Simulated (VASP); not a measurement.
Wanted: the native input for a VASP 6.6.1 run.

| Quantity | Value |
| --- | --- |
| Task | single point |
| Functional | PBEsol |
| Potentials or basis | VASP PAW PBE potentials, release 64 (Co_sv, Si) |
| Cutoff | 690 eV |
| k mesh | 5 × 5 × 5 |
| Occupations | fermi-dirac, width 0.05 eV |
| Spin | collinear spin, ferromagnetic start |
| Starting moments | [3.0, 3.0, 3.0, 3.0, 0.0, 0.0, 0.0, 0.0] μB |
| Fixed moment | 12 μB |
| Dipole correction | no |
| Further INCAR settings | ALGO = Normal; EDIFF = 1e-06; NBANDS = 56 |

The structure of CoSi lies in POSCAR:

```
CoSi
1.0
    4.4380000000      0.0000000000      0.0000000000
    0.0000000000      4.4380000000      0.0000000000
    0.0000000000      0.0000000000      4.4380000000
Co Si
4 4
Direct
    0.8600000000      0.6400000000      0.3600000000
    0.6400000000      0.3600000000      0.8600000000
    0.3600000000      0.8600000000      0.6400000000
    0.1400000000      0.1400000000      0.1400000000
    0.1570000000      0.3430000000      0.6570000000
    0.3430000000      0.6570000000      0.1570000000
    0.6570000000      0.1570000000      0.3430000000
    0.8430000000      0.8430000000      0.8430000000
```

The input as run:

INCAR

```
SYSTEM = CoSi
PREC = Accurate
ENCUT = 690
EDIFF = 1E-6
ISMEAR = -1
SIGMA = 0.05
LREAL = .FALSE.
LASPH = .TRUE.
NELM = 200
ALGO = Normal
ISIF = 2
LWAVE = .FALSE.
LCHARG = .FALSE.
ISPIN = 2
MAGMOM = 3 3 3 3 0 0 0 0
LORBIT = 11
NUPDOWN = 12.0
LMAXMIX = 4
GGA = PS
NBANDS = 56
GGA_COMPAT = .FALSE.
```

KPOINTS

```
Automatic mesh
0
G
  5 5 5
  0 0 0
```

Potentials or basis: VASP PAW PBE potentials, release 64 (Co_sv, Si).

Launch:

```bash
$ cat potpaw_PBE.64/Co_sv/POTCAR potpaw_PBE.64/Si/POTCAR > POTCAR
$ mpirun -np 1 vasp_std > vasp.out
```

It gave:

* Pressure: 37.6 GPa
* Largest force: 0.741 eV/Å
* Net moment: 12.00 μB per cell
* Site moments: Co +2.25; Si +0.28 μB
* Valence electrons inside the program's atomic spheres: Co 15.08; Si 1.71

Caveat: the cell stands under pressure; the PAW data sets were made with another functional, which shifts forces and pressure a little; the total moment is fixed, so each spin has its own Fermi level and the state may be an excited one.

It took 6 min on 1 thread of AMD EPYC 7R13 Processor (Zen 3), on a shared host, peak memory 0.3 GiB.
